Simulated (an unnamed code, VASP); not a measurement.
## CsI: VASP beside the unnamed code

Contents of INCAR:

```
PREC = Accurate
ENCUT = 500
EDIFF = 1E-6
ISMEAR = 0
SIGMA = 0.02
LREAL = False
LASPH = True
NELM = 120
ALGO = Normal
ISIF = 2
LWAVE = False
LCHARG = False
GGA = PE
NBANDS = 15
GGA_COMPAT = False
```

File KPOINTS:

```
regular mesh
0
Gamma
  6 6 6
```

POSCAR

```
CsI
1.0
    0.0000000000      4.0541135458      4.0541135458
    4.0541135458      0.0000000000      4.0541135458
    4.0541135458      4.0541135458      0.0000000000
Cs I
1 1
Direct
    0.0000000000      0.0000000000      0.0000000000
    0.5000000000      0.5000000000      0.5000000000
```

Input for the unnamed code:

```yaml
crystal:
  lattice:
    - [0.0, 4.0541135458, 4.0541135458]
    - [4.0541135458, 0.0, 4.0541135458]
    - [4.0541135458, 4.0541135458, 0.0]
  atoms:
    - { symbol: Cs, position: [0.0, 0.0, 0.0] }
    - { symbol: I, position: [0.5, 0.5, 0.5] }
basis:
  ecutwfc: 420
kpoints:
  mp_grid: { grid: [6, 6, 6] }
hamiltonian:
  xc: pbe
scf:
  occupations: { method: gaussian, width: 0.02 }
output:
  forces: true
  stress: true
  eigenvalues: true
```

Alike in both runs: task single point; functional PBE; k mesh 6 × 6 × 6; occupations gaussian, width 0.02 eV; no spin polarisation.

|  | VASP | unnamed code |
| --- | --- | --- |
| version | VASP 6.6.1 | unnamed code |
| potentials or method | VASP PAW PBE potentials, release 64 (Cs_sv, I), cutoff 500 eV | scalar-relativistic, plane waves, PAW |
| valence electrons in the cell | 16 | 26 |

|  | VASP | unnamed code | unnamed code less VASP |
| --- | --- | --- | --- |
| gap on the k mesh at the Fermi level (eV) | 3.68 | 3.68 | +0.008 |
| least direct gap on the mesh (eV) | 3.68 | 3.68 | +0.008 |
| pressure (GPa) | -0.6 | -0.6 | -0.01 |

The functional is the same, so the differences come from potentials, cutoffs and numerics. VASP's potentials hold 16 valence electrons a cell and the unnamed code's 26, so a difference there can come from the potentials and not from the codes.

Spin-orbit coupling is off throughout.

How long it took:

|  | VASP | unnamed code |
| --- | --- | --- |
| wall time | not given | 3.1 s |
| run on | 1 core | 1 thread |
| processor | Intel Xeon Platinum 8259CL (Skylake/Cascade Lake) | not recorded |
| launch command | `mpirun -np 1 vasp_std > vasp.out` | `dft run input.yaml --threads 1 --pin off --max-ram 2560MiB --backend cpu --events-out ev --progress --plain --runs-dir out` |

Each time is that of a single run on a host shared with other jobs, which can slow it. A run may also have computed things that aren't shown. The unnamed code was a development build. These times show the scale of the cost.
